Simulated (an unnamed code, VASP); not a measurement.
## Na3HfZr in VASP and in the unnamed code

INCAR

```
  ALGO = Normal
  EDIFF = 1E-6
  EDIFFG = -0.04
  ENCUT = 600
  GGA = PE
  IBRION = 2
  ISIF = 3
  ISMEAR = 0
  LASPH = True
  LCHARG = False
  LREAL = False
  LWAVE = False
  NELM = 100
  NSW = 90
  PREC = Accurate
  SIGMA = 0.1
```

File KPOINTS:

```
k-points
0
Gamma
  4 4 4
```

POSCAR

```
Na3HfZr
1.0
    4.5282163415      0.0000000000      0.0000000000
    0.0000000000      4.5282163415      0.0000000000
    0.0000000000      0.0000000000      4.5282163415
Na Zr Hf
3 1 1
Direct
    0.0000000000      0.5000000000      0.5000000000
    0.5000000000      0.0000000000      0.5000000000
    0.5000000000      0.5000000000      0.0000000000
    0.5000000000      0.5000000000      0.5000000000
    0.0000000000      0.0000000000      0.0000000000
```

Input for the unnamed code:

```yaml
crystal:
  lattice:
    - [4.5282163415, 0.0, 0.0]
    - [0.0, 4.5282163415, 0.0]
    - [0.0, 0.0, 4.5282163415]
  atoms:
    - { symbol: Na, position: [0.0, 0.5, 0.5] }
    - { symbol: Na, position: [0.5, 0.0, 0.5] }
    - { symbol: Na, position: [0.5, 0.5, 0.0] }
    - { symbol: Zr, position: [0.5, 0.5, 0.5] }
    - { symbol: Hf, position: [0.0, 0.0, 0.0] }
basis:
  ecutwfc: 420
kpoints:
  mp_grid: { grid: [4, 4, 4] }
hamiltonian:
  xc: pbe
scf:
  occupations: { method: gaussian, width: 0.1 }
  lower_state_search: "off"
output:
  forces: true
  stress: true
  eigenvalues: true
relax:
  adjacent_minimum: "off"
  f_tol: 0.04
  max_steps: 70
  cell: { stress_tol: 0.4 }
```

Alike in both runs: task relaxation of cell and atoms; functional PBE; k mesh 4 × 4 × 4; occupations gaussian, width 0.1 eV; no spin polarisation.

```csv
,VASP,unnamed code
version,VASP 6.6.1,unnamed code
potentials or method,"VASP PAW PBE potentials, release 64 (Na_pv, Zr_sv, Hf_pv), cutoff 600 eV","scalar-relativistic, plane waves, PAW"
valence electrons in the cell,43,65
```

|  | VASP | unnamed code | unnamed code less VASP |
| --- | --- | --- | --- |
| gap on the k mesh at the Fermi level, each at its own relaxed structure (eV) | none | none | - |
| relaxed volume (Å³/atom) | 31.03 | 31.01 | -0.014 |
| relaxed cell length with the largest relative difference (Å) | 5.373 | 5.373 | -0.0008 |

A gap of «none» marks a metal or a gap that the smearing closes. VASP's potentials hold 43 valence electrons a cell and the unnamed code's 65, so a difference there can come from the potentials and not from the codes.

Spin-orbit coupling is off throughout. Noted on VASP's run: the volume moved by over 15 %.

Cost of the runs:

|  | VASP | unnamed code |
| --- | --- | --- |
| wall time | not given | 23 s |
| run on | 1 core | 1 thread |
| processor | AMD EPYC 9R45 (Zen 5) | Arm Neoverse V2 |
| launch command | `mpirun -np 1 vasp_std > vasp.out` | `dft run input.yaml --threads 1 --pin off --max-ram 2560MiB --backend cpu --events-out ev --progress --plain --runs-dir out` |

Each run was timed once on a host shared with other jobs, which can slow it. The unnamed code's time covers its whole relaxation, of 9 steps. The unnamed code was a development build. These times show the scale of the cost.
